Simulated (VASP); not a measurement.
# Cu5Mo (P-6m2) in VASP: a series of runs

The runs below take Cu5Mo through single point, relaxation of cell and atoms, with PBE.

Program: VASP 6.6.1. These are calculated values, not measurements. Logs are shortened: lines on timing, memory, paths and dates and some standing lists are left out, and cuts for length are marked.

**1. The cell of the first run**

It takes space group P-6m2 (No. 187, hexagonal). Conventional cell: a = 2.640 Å, b = 2.640 Å, c = 12.706 Å, α = 90.00°, β = 90.00°, γ = 120.00°. Within 3.4 Å of Cu (site symmetry 3m) lie 9 Cu at 2.56 to 2.64 Å and 3 Mo at 2.72 Å. Cu (site symmetry 3m) has 12 Cu at 2.55 to 2.64 Å within 3.4 Å. Cu (site symmetry -6m2) has 12 Cu at 2.55 to 2.64 Å within 3.4 Å. Mo (site symmetry -6m2) has 6 Mo at 2.64 Å and 6 Cu at 2.72 Å within 3.5 Å.

**2. Single point, PBE, collinear spin, ferromagnetic start**

Contents of INCAR:

```
PREC = Accurate
ENCUT = 520
EDIFF = 1E-6
ISMEAR = 0
SIGMA = 0.1
LREAL = F
LASPH = T
NELM = 150
ALGO = Fast
ISIF = 2
LWAVE = F
LCHARG = T
ISPIN = 2
MAGMOM = 0 0 0 0 0 1
LORBIT = 11
LMAXMIX = 4
GGA = PE
LELF = T
LVHAR = T
NBANDS = 48
```

Contents of KPOINTS:

```
Automatic mesh
0
Gamma
  6 6 2
```

Contents of POSCAR:

```
Cu5Mo
1.0
    2.6402807351      0.0000000000      0.0000000000
   -1.3201403675      2.2865501897      0.0000000000
    0.0000000000      0.0000000000     12.7058308855
Cu Mo
5 1
Direct
    0.6666666667      0.3333333333      0.8224684268
    0.0000000000      0.0000000000      0.6604889080
    0.6666666667      0.3333333333      0.5000000000
    0.0000000000      0.0000000000      0.3395110920
    0.6666666667      0.3333333333      0.1775315732
    0.0000000000      0.0000000000      0.0000000000
```

Potentials or basis: VASP PAW PBE potentials, release 64 (Cu, Mo_sv).

On the command line:

```
> cat potpaw_PBE.64/Cu/POTCAR potpaw_PBE.64/Mo_sv/POTCAR > POTCAR
> mpirun -np 1 vasp_std > vasp.out
```

OUTCAR:

```text
PREC = Accurate
   ENCUT = 520
   EDIFF = 1E-6
   ISMEAR = 0
   LREAL = F
   LASPH = T
   NELM = 150
   ISIF = 2
   ISPIN = 2
   LORBIT = 11
   GGA = PE

 ion  position               nearest neighbor table
   1  0.667  0.333  0.822-   2 2.56   2 2.56   2 2.56   6 2.72   6 2.72   6 2.72
   2  0.000  0.000  0.660-   3 2.55   3 2.55   3 2.55   1 2.56   1 2.56   1 2.56
   3  0.667  0.333  0.500-   2 2.55   4 2.55   2 2.55   4 2.55   2 2.55   4 2.55
   4  0.000  0.000  0.340-   3 2.55   3 2.55   3 2.55   5 2.56   5 2.56   5 2.56
   5  0.667  0.333  0.178-   4 2.56   4 2.56   4 2.56   6 2.72   6 2.72   6 2.72
   6  0.000  0.000  0.000-   1 2.72   5 2.72   1 2.72   5 2.72   1 2.72   5 2.72

  LATTYP: Found a hexagonal cell.
 ALAT       =     2.6402807351
 C/A-ratio  =     4.8123029936

  Lattice vectors:

 A1 = (   2.6402807351,   0.0000000000,   0.0000000000)
 A2 = (  -1.3201403675,   2.2865501897,   0.0000000000)
 A3 = (   0.0000000000,   0.0000000000,  12.7058308855)

Analysis of symmetry for initial positions (statically):
=====================================================================
 Subroutine PRICEL returns:
 Original cell was already a primitive cell.

 Routine SETGRP: Setting up the symmetry group for a
 hexagonal supercell.

 Subroutine GETGRP returns: Found 12 space group operations
 (whereof 12 operations were pure point group operations)
 out of a pool of 24 trial point group operations.

The static configuration has the point symmetry D_3h.

Analysis of symmetry for dynamics (positions and initial velocities):
=====================================================================
 Subroutine PRICEL returns:
 Original cell was already a primitive cell.

 Routine SETGRP: Setting up the symmetry group for a
 hexagonal supercell.

 Subroutine GETGRP returns: Found 12 space group operations
 (whereof 12 operations were pure point group operations)
 out of a pool of 24 trial point group operations.

The dynamic configuration has the point symmetry D_3h.

Analysis of structural, dynamic, and magnetic symmetry:
=====================================================================
 Subroutine PRICEL returns:
 Original cell was already a primitive cell.

 Routine SETGRP: Setting up the symmetry group for a
 hexagonal supercell.

 Subroutine GETGRP returns: Found 12 space group operations
 (whereof 12 operations were pure point group operations)
 out of a pool of 24 trial point group operations.

The overall configuration has the point symmetry D_3h.

 Subroutine INISYM returns: Found 12 space group operations
 (whereof 12 operations are pure point group operations),
 and found     1 'primitive' translations

----------------------------------------------------------------------------------------

                                     Primitive cell

  volume of cell :      76.7068

  direct lattice vectors                    reciprocal lattice vectors
     2.640280735  0.000000000  0.000000000     0.378747603  0.218670031  0.000000000
    -1.320140368  2.286550190  0.000000000     0.000000000  0.437340061  0.000000000
     0.000000000  0.000000000 12.705830885     0.000000000  0.000000000  0.078704023

  length of vectors
     2.640280735  2.640280735 12.705830885     0.437340061  0.437340061  0.078704023

  position of ions in fractional coordinates (direct lattice)
     0.666666667  0.333333333  0.822468427
     0.000000000  0.000000000  0.660488908
     0.666666667  0.333333333  0.500000000
     0.000000000  0.000000000  0.339511092
     0.666666667  0.333333333  0.177531573
     0.000000000  0.000000000  0.000000000

  ion indices of the primitive-cell ions
   primitive index   ion index
                 1           1
                 2           2
                 3           3
                 4           4
                 5           5
                 6           6

----------------------------------------------------------------------------------------

 KPOINTS: Automatic mesh

Automatic generation of k-mesh.
 Grid dimensions read from file:
 generate k-points for:    6    6    2

 Generating k-lattice:

[... 30 lines left out ...]
  0.333333  0.166667  0.500000     12.000000
  0.333333  0.333333  0.500000      2.000000
   k-points           NKPTS =     14   k-points in BZ     NKDIM =     14   number of bands    NBANDS=     48
   number of dos      NEDOS =    301   number of ions     NIONS =      6
   total plane-waves  NPLWV =  38400
   dimension x,y,z NGX =    20 NGY =   20 NGZ =   96
   dimension x,y,z NGXF=    40 NGYF=   40 NGZF=  192
   ions per type =               5   1
   NGX,Y,Z   is equivalent  to a cutoff of  12.59, 12.59, 12.56 a.u.
   NGXF,Y,Z  is equivalent  to a cutoff of  25.19, 25.19, 25.12 a.u.
 SYSTEM =  unknown system
   PREC   = accura    normal or accurate (medium, high low for compatibility)
   ISTART =      0    job   : 0-new  1-cont  2-samecut
   ICHARG =      2    charge: 1-file 2-atom 10-const
   ISPIN  =      2    spin polarized calculation?
   LNONCOLLINEAR =      F non collinear calculations
   LSORBIT =      F    spin-orbit coupling
   LASPH  =      T    aspherical Exc in radial PAW
   ENCUT  =  520.0 eV  38.22 Ry    6.18 a.u.   4.91  4.91 23.62*2*pi/ulx,y,z
   NELM   =    150;   NELMIN=  2; NELMDL= -5     # of ELM steps
   EDIFF  = 0.1E-05   stopping-criterion for ELM
   LREAL  =      F    real-space projection
   EDIFFG = 0.1E-04   stopping-criterion for IOM
   NSW    =      0    number of steps for IOM
   IBRION =     -1    ionic relax: 0-MD 1-quasi-New 2-CG
   NFREE  =      0    steps in history (QN), initial steepest desc. (CG)
   ISIF   =      2    stress and relaxation
   ISYM   =      2    0-nonsym 1-usesym 2-fastsym
   POTIM  = 0.5000    time-step for ionic-motion
   TEBEG  =    0.0;   TEEND  =   0.0 temperature during run
   PSTRESS=    0.0 pullay stress
   NELECT =      69.0000    total number of electrons
   NUPDOWN=      -1.0000    fix difference up-down
   EMIN   =  10.00;   EMAX   =-10.00  energy-range for DOS
   EFERMI =   0.00;   METHOD = LEGACY
   ISMEAR =     0;   SIGMA  =   0.10  broadening in eV -4-tet -1-fermi 0-gaus
   EFERMI_NEDOS =   21; number of points for ismear=-14 and -15
   IALGO  =     68    algorithm
   IMIX   =      4    mixing-type and parameters
     AMIX     =   0.40;   BMIX     =  1.00
     AMIX_MAG =   1.60;   BMIX_MAG =  1.00
  volume/ion in A,a.u.               =      12.78        86.27
  Fermi-wavevector in a.u.,A,eV,Ry     =   1.580326  2.986382 33.979581  2.497429
  Thomas-Fermi vector in A             =   2.680570
   LORBIT       =     11    0 simple, 1 ext, 2 COOP (PROOUT), +10 PAW based schemes
   GGA     = PE    functional components
   LHFCALC =     F    Hartree Fock is set to
   AEXX    =    0.0000 exact exchange contribution
   IVDW    =     0    specifies the selected vdW correction
   LEPSILON=     F    determine dielectric tensor
   LRPA    =     F    only Hartree local field effects (RPA)
 spin polarized calculation
 RMM-DIIS sequential band-by-band and
 Gauss-broadening in eV      SIGMA  =   0.10
  energy-cutoff  :      520.00
  volume of cell :       76.71
 maximum number of plane-waves:      2109
 NGX is ok and might be reduce to    20
   NGX =  9   NGY =  9   NGZ = 47

 number of electron      69.0000037 magnetization       0.0018988

 Free energy of the ion-electron system (eV)
  ---------------------------------------------------
  ext. energy  EPLUGINS =         0.00000000
  ---------------------------------------------------
  free energy    TOTEN  =       -28.65273514 eV

  energy without entropy =      -28.63835901  energy(sigma->0) =      -28.64554708

 E-fermi :   8.3063     XC(G=0): -12.6969

 val. band max:        8.2767105242   @ k =   0.5000   0.0000   0.0000
 cond. band min:       8.3080354371   @ k =   0.5000   0.0000   0.0000
 fundamental gap:      0.0313249130
 Fermi energy:         8.3062790598

 spin component 1

 k-point     1 :       0.0000    0.0000    0.0000
  band No.  band energies     occupation
      1     -53.1246      1.00000
      2     -27.2423      1.00000
      3     -26.1847      1.00000
      4     -26.1847      1.00000
      5      -0.5373      1.00000
      6       0.3637      1.00000
[... 675 lines left out ...]
     45      15.0867      0.00000
     46      15.9715      0.00000
 Fermi energy:         8.3062790598

 spin component 2

 k-point     1 :       0.0000    0.0000    0.0000
  band No.  band energies     occupation
      1     -53.1227      1.00000
      2     -27.2412      1.00000
      3     -26.1822      1.00000
      4     -26.1822      1.00000
      5      -0.5377      1.00000
      6       0.3634      1.00000
[... 675 lines left out ...]
     45      15.0865      0.00000
     46      15.9715      0.00000
 [bands above 46 left out]

------------------------ aborting loop because EDIFF is reached ----------------------------------------

  FORCE on cell =-STRESS in cart. coord.  units (eV):
  Direction    XX          YY          ZZ          XY          YZ          ZX
  --------------------------------------------------------------------------------------
  -------------------------------------------------------------------------------------
  Total        0.2232393      0.2232393      0.1584487      0.0000000      0.0000000      0.0000000
  in kB        4.6628057      4.6628057      3.3095226      0.0000000      0.0000000      0.0000000
  external PRESSURE =       4.2117113 kB  Pullay stress =       0.0000000 kB

 VOLUME and BASIS-vectors are now :
 -----------------------------------------------------------------------------
  energy-cutoff  :      520.00
  volume of cell :       76.71
      direct lattice vectors                 reciprocal lattice vectors
     2.640280735  0.000000000  0.000000000     0.378747603  0.218670031  0.000000000
    -1.320140368  2.286550190  0.000000000     0.000000000  0.437340061  0.000000000
     0.000000000  0.000000000 12.705830885     0.000000000  0.000000000  0.078704023

 POSITION                                       TOTAL-FORCE (eV/Angst)
 -----------------------------------------------------------------------------------
      1.32014      0.76218     10.45014         0.000000     -0.000000     -0.008166
      0.00000      0.00000      8.39206         0.000000      0.000000     -0.002055
      1.32014      0.76218      6.35292        -0.000000      0.000000      0.000000
      0.00000      0.00000      4.31377         0.000000      0.000000      0.002055
      1.32014      0.76218      2.25569         0.000000     -0.000000      0.008166
      0.00000      0.00000      0.00000         0.000000      0.000000      0.000000
 -----------------------------------------------------------------------------------
    total drift:                                0.000005     -0.000003      0.000000

  FREE ENERGIE OF THE ION-ELECTRON SYSTEM (eV)
  ---------------------------------------------------
  free  energy   TOTEN  =       -28.6527351432 eV

  energy  without entropy=      -28.6383590106  energy(sigma->0) =      -28.64554708

 total charge

# of ion       s       p       d       tot
------------------------------------------
    1        0.443   0.400   9.138   9.981
    2        0.435   0.353   9.172   9.960
    3        0.440   0.351   9.172   9.963
    4        0.435   0.353   9.172   9.960
    5        0.443   0.400   9.138   9.981
    6        2.396   6.164   4.056  12.616
--------------------------------------------------
tot          4.593   8.021  49.847  62.461

 magnetization (x)

# of ion       s       p       d       tot
------------------------------------------
    1       -0.000  -0.000  -0.000  -0.000
    2       -0.000  -0.000  -0.000  -0.000
    3       -0.000  -0.000  -0.000  -0.000
    4       -0.000  -0.000  -0.000  -0.000
    5       -0.000  -0.000  -0.000  -0.000
    6        0.000   0.000   0.002   0.002
--------------------------------------------------
tot         -0.000  -0.000   0.002   0.002
```

It took 89 s on 1 thread of Intel Xeon 6975P-C (Granite Rapids), shared host; peak memory 0.25 GiB.

Results:

```yaml
Free_energy: -28.6527 eV
Pressure: 0.4 GPa
Largest_force: 0.008 eV/Å
Net_moment: 0.00 μB per cell
Valence_electrons_inside_the_program's_atomic_spheres: Cu 9.98, 9.96; Mo 12.62
```

Forces on the atoms (eV/Å):
```
Cu   0.000  0.000 -0.008
Cu   0.000  0.000 -0.002
Cu   0.000  0.000  0.000
Cu   0.000  0.000  0.002
Cu   0.000  0.000  0.008
Mo   0.000  0.000  0.000
```

Levels at points of the mesh, in eV from the Fermi level:
Spin up:
| k point | band 32 | band 33 | band 34 | band 35 | band 36 | band 37 |
| --- | --- | --- | --- | --- | --- | --- |
| (0.00, 0.00, 0.00) | -1.81 | -1.81 | -1.63 | -1.63 | -0.95 | -0.95 |
| (0.50, 0.00, 0.00) | -0.77 | -0.03 | 0.00 | 1.04 | 1.17 | 1.29 |
| (0.00, 0.00, 0.50) | -1.79 | -1.64 | -1.64 | -1.52 | -1.20 | -0.95 |
| (0.50, 0.00, 0.50) | -1.02 | -0.11 | 0.59 | 0.65 | 1.28 | 1.29 |
Spin down:
```csv
k point,band 31,band 32,band 33,band 34,band 35,band 36,band 37,band 38
"(0.00, 0.00, 0.00)",-2.07,-1.81,-1.81,-1.63,-1.63,-0.95,-0.95,-0.39
"(0.50, 0.00, 0.00)",-1.45,-0.77,-0.03,0.00,1.04,1.17,1.29,1.56
"(0.00, 0.00, 0.50)",-1.79,-1.79,-1.64,-1.64,-1.52,-1.20,-0.95,-0.95
"(0.50, 0.00, 0.50)",-1.46,-1.02,-0.11,0.59,0.65,1.28,1.29,1.56
```

Caveat: the k points lie up to 0.46 Å⁻¹ apart.

[end of part 1 of 2]
